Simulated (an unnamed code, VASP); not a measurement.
**Ca2SeO in VASP and in the unnamed code**

```
O Ca Se
1.0
     3.88286    0.00000    0.00000
     0.00000    3.88286    0.00000
     0.00000    0.00000    5.49445
O Ca Se
1 2 1
Direct
  0.00000 0.00000 0.00000
  0.00000 0.00000 0.50000
  0.50000 0.50000 0.00000
  0.50000 0.50000 0.50000
```

Alike in both runs: task single point; functional PBE; k mesh 6 × 6 × 6; occupations fermi-dirac, width 0.02 eV; no spin polarisation.

```csv
,VASP,unnamed code
version,VASP 6.6.1,unnamed code
potentials or method,"VASP PAW PBE potentials, release 64 (O, Ca_sv, Se)","plane waves, PAW"
plane-wave cutoff (eV),520,420
valence electrons in the cell,32,42
```

```csv
,VASP,unnamed code,unnamed code less VASP
gap on the k mesh at the Fermi level (eV),2.05,2.06,+0.012
pressure (GPa),1.3,1.0,-0.24
```

VASP's potentials hold 32 valence electrons a cell and the unnamed code's 42, so a difference there can come from the potentials and not from the codes.
